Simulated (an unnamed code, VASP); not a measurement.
# One calculation of Ta3H, two programs

```
Ta H
1.0
     2.87431    0.00000    0.00000
    -0.95810    2.70993    0.00000
     0.00000    0.00000   21.52669
Ta H
3 1
Direct
  0.50000 0.50000 0.18582
  0.00000 0.00000 0.29097
  0.50000 0.50000 0.39610
  0.00000 0.00000 0.53871
```

Alike in both runs: task single point; functional PBE; k mesh 10 × 10 × 1; occupations gaussian, width 0.1 eV; collinear spin.

|  | VASP | unnamed code |
| --- | --- | --- |
| version | VASP 6.6.1 | unnamed code |
| potentials or method | VASP PAW PBE potentials, release 64 (Ta_sv_GW, H) | scalar-relativistic, plane waves, PAW |
| plane-wave cutoff (eV) | 400 | 420 |
| valence electrons in the cell | 40 | 40 |

|  | VASP | unnamed code | unnamed code less VASP |
| --- | --- | --- | --- |
| gap on the k mesh at the Fermi level (eV) | none | none | - |
| rms of the force components (eV/Å) | 0.288 | 0.289 | +0.0018 |
| net moment per atom (μB) | 0.11 | 0.11 | 0.000 |
| size of the moment on the site where the two differ most (μB) | 0.31 | 0.67 | +0.369 |

Site moments also hang on the region over which each program counts them. Atom by atom the forces differ by 0.003 eV/Å (rms over components). A gap of «none» marks a metal or a gap that the smearing closes.

Spin-orbit coupling is off throughout.

Time and hardware:

|  | VASP | unnamed code |
| --- | --- | --- |
| wall time | not given | 84 s |
| run on | 1 core | 1 thread |
| processor | Intel Xeon Platinum 8488C (Sapphire Rapids) | Arm Neoverse N1 |
| launch command | `mpirun -np 1 vasp_std > vasp.out` | `dft run input.yaml --threads 1 --pin off --max-ram 3072MiB --backend cpu --events-out ev --progress --plain --runs-dir out` |

Each run was timed once on a host shared with other jobs, which can slow it. A time includes anything else that the run computed. The unnamed code was a development build. These times show the scale of the cost.
